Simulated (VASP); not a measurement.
# Ta2PN (P-6m2) in VASP: further runs

Runs on Ta2PN. Level: PBEsol. Tasks: single point, relaxation of cell and atoms.

Program: VASP 6.6.1. These are calculated values, not measurements. Logs are shortened: lines on timing, memory, paths and dates and some standing lists are left out, and cuts for length are marked.

## Step 1: The cell of the first run

The structure is hexagonal, space group P-6m2 (No. 187). Conventional cell: a = 3.045 Å, b = 3.045 Å, c = 6.399 Å, α = 90.00°, β = 90.00°, γ = 120.00°. Ta (site symmetry 3m) has 3 N at 2.27 Å and 3 P at 2.50 Å and 7 Ta at 2.86 to 3.05 Å within 3.1 Å. P (site symmetry -6m2) has 6 Ta at 2.50 Å and 6 P at 3.05 Å within 3.3 Å. N (site symmetry -6m2) has 6 Ta at 2.27 Å and 6 N at 3.05 Å within 3.1 Å.

## Step 2: Single point, PBEsol

Contents of INCAR:

```
ALGO = Normal
EDIFF = 1E-6
ENCUT = 520
GGA = PS
ISIF = 2
ISMEAR = 0
LASPH = T
LCHARG = F
LREAL = F
LWAVE = F
NBANDS = 24
NELM = 100
PREC = Accurate
SIGMA = 0.1
```

Contents of KPOINTS:

```
k-points
0
Gamma
  15 15 8
```

Contents of POSCAR:

```
Ta2PN
1.0
    3.0452755306      0.0000000000      0.0000000000
   -1.5226377653      2.6372859711      0.0000000000
    0.0000000000      0.0000000000      6.3988830152
Ta P N
2 1 1
Direct
    0.6666666667      0.3333333333      0.7232725619
    0.6666666667      0.3333333333      0.2767274381
    0.0000000000      0.0000000000      0.0000000000
    0.3333333333      0.6666666667      0.5000000000
```

Potentials or basis: VASP PAW PBE potentials, release 64 (Ta_pv, P, N).

On the command line:

```
$ cat potpaw_PBE.64/Ta_pv/POTCAR potpaw_PBE.64/P/POTCAR potpaw_PBE.64/N/POTCAR > POTCAR
$ mpirun -np 1 vasp_std > vasp.out
```

OUTCAR:

```text
EDIFF = 1E-6
   ENCUT = 520
   GGA = PS
   ISIF = 2
   ISMEAR = 0
   LASPH = T
   LREAL = F
   NELM = 100
   PREC = Accurate

 ion  position               nearest neighbor table
   1  0.667  0.333  0.723-   4 2.27   4 2.27   4 2.27   3 2.50   3 2.50   3 2.50   2 2.86   2 3.54

   2  0.667  0.333  0.277-   4 2.27   4 2.27   4 2.27   3 2.50   3 2.50   3 2.50   1 2.86   1 3.54

   3  0.000  0.000  0.000-   1 2.50   2 2.50   1 2.50   2 2.50   1 2.50   2 2.50
   4  0.333  0.667  0.500-   1 2.27   2 2.27   1 2.27   2 2.27   1 2.27   2 2.27

  LATTYP: Found a hexagonal cell.
 ALAT       =     3.0452755306
 C/A-ratio  =     2.1012492797

  Lattice vectors:

 A1 = (   3.0452755306,   0.0000000000,   0.0000000000)
 A2 = (  -1.5226377653,   2.6372859711,   0.0000000000)
 A3 = (   0.0000000000,   0.0000000000,   6.3988830152)

Analysis of symmetry for initial positions (statically):
=====================================================================
 Subroutine PRICEL returns:
 Original cell was already a primitive cell.

 Routine SETGRP: Setting up the symmetry group for a
 hexagonal supercell.

 Subroutine GETGRP returns: Found 12 space group operations
 (whereof 12 operations were pure point group operations)
 out of a pool of 24 trial point group operations.

The static configuration has the point symmetry D_3h.

Analysis of symmetry for dynamics (positions and initial velocities):
=====================================================================
 Subroutine PRICEL returns:
 Original cell was already a primitive cell.

 Routine SETGRP: Setting up the symmetry group for a
 hexagonal supercell.

 Subroutine GETGRP returns: Found 12 space group operations
 (whereof 12 operations were pure point group operations)
 out of a pool of 24 trial point group operations.

The dynamic configuration has the point symmetry D_3h.

 Subroutine INISYM returns: Found 12 space group operations
 (whereof 12 operations are pure point group operations),
 and found     1 'primitive' translations

----------------------------------------------------------------------------------------

                                     Primitive cell

  volume of cell :      51.3911

  direct lattice vectors                    reciprocal lattice vectors
     3.045275531  0.000000000  0.000000000     0.328377511  0.189588845  0.000000000
    -1.522637765  2.637285971  0.000000000     0.000000000  0.379177689  0.000000000
     0.000000000  0.000000000  6.398883015     0.000000000  0.000000000  0.156277275

  length of vectors
     3.045275531  3.045275531  6.398883015     0.379177689  0.379177689  0.156277275

  position of ions in fractional coordinates (direct lattice)
     0.666666667  0.333333333  0.723272562
     0.666666667  0.333333333  0.276727438
     0.000000000  0.000000000  0.000000000
     0.333333333  0.666666667  0.500000000

  ion indices of the primitive-cell ions
   primitive index   ion index
                 1           1
                 2           2
                 3           3
                 4           4

----------------------------------------------------------------------------------------

 KPOINTS: k-points

Automatic generation of k-mesh.
 Grid dimensions read from file:
 generate k-points for:   15   15    8

 Generating k-lattice:

  Cartesian coordinates                     Fractional coordinates (reciprocal lattice)
     0.021891834  0.012639256  0.000000000     0.066666667  0.000000000  0.000000000
     0.000000000  0.025278513  0.000000000     0.000000000  0.066666667  0.000000000
     0.000000000  0.000000000  0.019534659     0.000000000  0.000000000  0.125000000

  Length of vectors
     0.025278513  0.025278513  0.019534659

  Shift w.r.t. Gamma in fractional coordinates (k-lattice)
     0.000000000  0.000000000  0.000000000

 Subroutine IBZKPT returns following result:
 ===========================================

 Found    135 irreducible k-points:

 Following reciprocal coordinates:
            Coordinates               Weight
  0.000000  0.000000  0.000000      1.000000
  0.066667 -0.000000  0.000000      6.000000
  0.133333 -0.000000  0.000000      6.000000
  0.200000 -0.000000  0.000000      6.000000
  0.266667 -0.000000  0.000000      6.000000
  0.333333 -0.000000  0.000000      6.000000
[... 16 lines left out ...]
  0.333333  0.200000  0.000000     12.000000
  0.400000  0.200000  0.000000      6.000000
 [... further k-points ...]
   k-points           NKPTS =    135   k-points in BZ     NKDIM =    135   number of bands    NBANDS=     24
   number of dos      NEDOS =    301   number of ions     NIONS =      4
   total plane-waves  NPLWV =  27648
   dimension x,y,z NGX =    24 NGY =   24 NGZ =   48
   dimension x,y,z NGXF=    48 NGYF=   48 NGZF=   96
   ions per type =               2   1   1
   NGX,Y,Z   is equivalent  to a cutoff of  13.10, 13.10, 12.47 a.u.
   NGXF,Y,Z  is equivalent  to a cutoff of  26.20, 26.20, 24.94 a.u.
 SYSTEM =  unknown system
   PREC   = accura    normal or accurate (medium, high low for compatibility)
   ISTART =      0    job   : 0-new  1-cont  2-samecut
   ICHARG =      2    charge: 1-file 2-atom 10-const
   ISPIN  =      1    spin polarized calculation?
   LNONCOLLINEAR =      F non collinear calculations
   LSORBIT =      F    spin-orbit coupling
   LASPH  =      T    aspherical Exc in radial PAW
   ENCUT  =  520.0 eV  38.22 Ry    6.18 a.u.   5.66  5.66 11.90*2*pi/ulx,y,z
   NELM   =    100;   NELMIN=  2; NELMDL= -5     # of ELM steps
   EDIFF  = 0.1E-05   stopping-criterion for ELM
   LREAL  =      F    real-space projection
   EDIFFG = 0.1E-04   stopping-criterion for IOM
   NSW    =      0    number of steps for IOM
   IBRION =     -1    ionic relax: 0-MD 1-quasi-New 2-CG
   NFREE  =      0    steps in history (QN), initial steepest desc. (CG)
   ISIF   =      2    stress and relaxation
   ISYM   =      2    0-nonsym 1-usesym 2-fastsym
   POTIM  = 0.5000    time-step for ionic-motion
   TEBEG  =    0.0;   TEEND  =   0.0 temperature during run
   PSTRESS=    0.0 pullay stress
   NELECT =      32.0000    total number of electrons
   NUPDOWN=      -1.0000    fix difference up-down
   EMIN   =  10.00;   EMAX   =-10.00  energy-range for DOS
   EFERMI =   0.00;   METHOD = LEGACY
   ISMEAR =     0;   SIGMA  =   0.10  broadening in eV -4-tet -1-fermi 0-gaus
   EFERMI_NEDOS =   21; number of points for ismear=-14 and -15
   IALGO  =     38    algorithm
   IMIX   =      4    mixing-type and parameters
     AMIX     =   0.40;   BMIX     =  1.00
     AMIX_MAG =   1.60;   BMIX_MAG =  1.00
  volume/ion in A,a.u.               =      12.85        86.70
  Fermi-wavevector in a.u.,A,eV,Ry     =   1.397962  2.641766 26.589851  1.954299
  Thomas-Fermi vector in A             =   2.521167
   LORBIT       =      0    0 simple, 1 ext, 2 COOP (PROOUT), +10 PAW based schemes
   GGA     = PS    functional components
   LHFCALC =     F    Hartree Fock is set to
   AEXX    =    0.0000 exact exchange contribution
   IVDW    =     0    specifies the selected vdW correction
   LEPSILON=     F    determine dielectric tensor
   LRPA    =     F    only Hartree local field effects (RPA)
 non-spin polarized calculation
 Gauss-broadening in eV      SIGMA  =   0.10
  energy-cutoff  :      520.00
  volume of cell :       51.39
 maximum number of plane-waves:      1415
 NGX is ok and might be reduce to    24

 number of electron      32.0000004 magnetization

 Free energy of the ion-electron system (eV)
  ---------------------------------------------------
  ext. energy  EPLUGINS =         0.00000000
  ---------------------------------------------------
  free energy    TOTEN  =       -43.03199568 eV

  energy without entropy =      -43.02853919  energy(sigma->0) =      -43.03026744

 E-fermi :   8.3370     XC(G=0): -12.9512

 val. band max:        8.2839551609   @ k =   0.0667   0.0667   0.3750
 cond. band min:       8.3658746772   @ k =   0.3333   0.3333   0.2500
 fundamental gap:      0.0819195162
 Fermi energy:         8.3370009997

 k-point     1 :       0.0000    0.0000    0.0000
  band No.  band energies     occupation
      1     -26.8721      2.00000
      2     -26.3138      2.00000
      3     -26.0831      2.00000
      4     -26.0831      2.00000
      5     -26.0336      2.00000
      6     -26.0336      2.00000
[... 16 lines left out ...]
     23      11.4813      0.00000
     24      15.0916      0.00000

 k-point     2 :       0.0667   -0.0000    0.0000
  band No.  band energies     occupation
      1     -26.8648      2.00000
      2     -26.3093      2.00000
      3     -26.1167      2.00000
      4     -26.0905      2.00000
      5     -26.0648      2.00000
      6     -26.0406      2.00000
[... 16 lines left out ...]
     23      11.8208      0.00000
     24      14.7737      0.00000

 k-point     3 :       0.1333   -0.0000    0.0000
  band No.  band energies     occupation
      1     -26.8444      2.00000
      2     -26.2966      2.00000
      3     -26.2108      2.00000
      4     -26.1522      2.00000
      5     -26.1114      2.00000
      6     -26.0604      2.00000
[... 16 lines left out ...]
     23      12.5516      0.00000
     24      14.1403      0.00000
[... 514 lines left out ...]
 k-point    23 :       0.3333    0.2000    0.0000
  band No.  band energies     occupation
      1     -26.7188      2.00000
      2     -26.6909      2.00000
      3     -26.6254      2.00000
      4     -26.3985      2.00000
      5     -26.3303      2.00000
      6     -26.2031      2.00000
[... 16 lines left out ...]
     23      14.3768      0.00000
     24      14.4374      0.00000

 k-point    24 :       0.4000    0.2000    0.0000
  band No.  band energies     occupation
      1     -26.7310      2.00000
      2     -26.6863      2.00000
      3     -26.6384      2.00000
      4     -26.4155      2.00000
      5     -26.3462      2.00000
      6     -26.1994      2.00000
[... 16 lines left out ...]
     23      14.0986      0.00000
     24      14.5664      0.00000

 [... further k-points ...]

------------------------ aborting loop because EDIFF is reached ----------------------------------------

  FORCE on cell =-STRESS in cart. coord.  units (eV):
  Direction    XX          YY          ZZ          XY          YZ          ZX
  --------------------------------------------------------------------------------------
  -------------------------------------------------------------------------------------
  Total        0.1519694      0.1519694      0.2022481      0.0000000      0.0000000      0.0000000
  in kB        4.7378234      4.7378234      6.3053179      0.0000000      0.0000000      0.0000000
  external PRESSURE =       5.2603216 kB  Pullay stress =       0.0000000 kB

 VOLUME and BASIS-vectors are now :
 -----------------------------------------------------------------------------
  energy-cutoff  :      520.00
  volume of cell :       51.39
      direct lattice vectors                 reciprocal lattice vectors
     3.045275531  0.000000000  0.000000000     0.328377511  0.189588845  0.000000000
    -1.522637765  2.637285971  0.000000000     0.000000000  0.379177689  0.000000000
     0.000000000  0.000000000  6.398883015     0.000000000  0.000000000  0.156277275

 POSITION                                       TOTAL-FORCE (eV/Angst)
 -----------------------------------------------------------------------------------
      1.52264      0.87910      4.62814         0.000000     -0.000000      0.006499
      1.52264      0.87910      1.77075         0.000000     -0.000000     -0.006499
      0.00000      0.00000      0.00000         0.000000     -0.000000      0.000000
     -0.00000      1.75819      3.19944        -0.000000      0.000000      0.000000
 -----------------------------------------------------------------------------------
    total drift:                                0.000000     -0.000000      0.000000

  FREE ENERGIE OF THE ION-ELECTRON SYSTEM (eV)
  ---------------------------------------------------
  free  energy   TOTEN  =       -43.0319956827 eV

  energy  without entropy=      -43.0285391886  energy(sigma->0) =      -43.03026744
```

Run time: 46 s. Hardware: 1 thread of Intel Xeon 6975P-C (Granite Rapids), shared host; peak memory 0.28 GiB.

Results:

```
Free energy            : -43.0320 eV
Pressure               : 0.5 GPa
Largest force          : 0.006 eV/Å
Band gap on the k mesh : zero (bands 16 and 17 overlap by 0.86 eV)
```

Forces in eV/Å, atoms in the order of the input:
```
Ta   0.000  0.000  0.006
Ta   0.000  0.000 -0.006
P    0.000  0.000  0.000
N    0.000  0.000  0.000
```

Caveat: the PAW data sets were made with another functional, which shifts forces and pressure a little; spin-orbit coupling is left out, which moves the levels of the heavy elements.

## Step 3: Relaxation of cell and atoms, PBEsol

Contents of INCAR:

```
SYSTEM = Ta2PN
PREC = Accurate
ENCUT = 600
EDIFF = 1E-6
ISMEAR = 0
SIGMA = 0.1
LREAL = .FALSE.
LASPH = .TRUE.
NELM = 100
ALGO = Normal
ISIF = 3
LWAVE = .FALSE.
LCHARG = .FALSE.
GGA = PS
IBRION = 2
NSW = 100
EDIFFG = -0.005
```

Contents of KPOINTS:

```
regular mesh
0
G
  15 15 8
  0 0 0
```

Contents of POSCAR:

```
Ta2PN
1.0
    3.0451724450      0.0000000000      0.0000000000
   -1.5225862225      2.6371966963      0.0000000000
    0.0000000000      0.0000000000      6.3990901792
Ta P N
2 1 1
Direct
    0.6666666667      0.3333333333      0.7227069705
    0.6666666667      0.3333333333      0.2772930295
    0.0000000000      0.0000000000      0.0000000000
    0.3333333333      0.6666666667      0.5000000000
```

Potentials or basis: VASP PAW PBE potentials, release 64 (Ta_pv, P, N).

On the command line:

```
$ cat potpaw_PBE.64/Ta_pv/POTCAR potpaw_PBE.64/P/POTCAR potpaw_PBE.64/N/POTCAR > POTCAR
$ mpirun -np 1 vasp_std > vasp.out
```

Run time: 3.7 min. Hardware: 1 thread of Intel Xeon 6975P-C (Granite Rapids), shared host; peak memory 0.31 GiB.

The run converged. Its results:

```yaml
Free_energy: -43.0351 eV
Relaxed_volume: 12.87 Å³/atom
Relaxed_cell: a = 3.047 Å, b = 3.047 Å, c = 6.403 Å, α = 90.00°, β = 90.00°, γ = 120.00°
Space_group_after_relaxing_to_0.1_Å: P-6m2 (No. 187)
Energy_gained_by_relaxing: 0.2 meV/atom
Ionic_steps: 11
Pressure_after_relaxing: 0.0 GPa
Band_gap_on_the_k_mesh: zero (bands 16 and 17 overlap by 0.85 eV)
```

Step by step:
```tsv
step	energy change (eV)	largest force (eV/Å)	pressure (GPa)	volume (Å³)
1	0.0000	0.1248	0.51	51.39
2	0.0006	0.0908	-1.21	51.70
3	-0.0005	0.0354	-0.25	51.51
4	-0.0005	0.0397	-0.17	51.51
5	-0.0005	0.0379	-0.15	51.51
6	-0.0006	0.0166	0.16	51.44
7	-0.0006	0.0032	0.08	51.47
8	-0.0006	0.0041	0.08	51.47
9	-0.0006	0.0065	0.06	51.47
10	-0.0006	0.0051	0.04	51.47
11	-0.0006	0.0006	-0.03	51.49
```

Final structure:
```
Ta P N
1.0
     3.04709    0.00000    0.00000
    -1.52354    2.63885    0.00000
     0.00000    0.00000    6.40329
Ta P N
2 1 1
Cartesian
  1.5235 0.8796 4.6315
  1.5235 0.8796 1.7718
  -1.5235 2.6389 0.0000
  0.0000 1.7592 3.2016
```

Levels at points of the mesh, in eV from the Fermi level:
| k point | band 13 | band 14 | band 15 | band 16 | band 17 | band 18 | band 19 | band 20 |
| --- | --- | --- | --- | --- | --- | --- | --- | --- |
| (0.00, 0.00, 0.00) | -2.92 | -0.32 | -0.32 | 0.22 | 0.22 | 0.73 | 0.73 | 2.01 |
| (0.00, 0.00, 0.50) | -1.45 | -1.32 | -1.32 | -0.07 | 0.71 | 0.71 | 1.37 | 1.37 |

Caveat: the PAW data sets were made with another functional, which shifts forces and pressure a little; spin-orbit coupling is left out, which moves the levels of the heavy elements.

The gap in the log of VASP goes by the Fermi energy; the results here count the filled bands.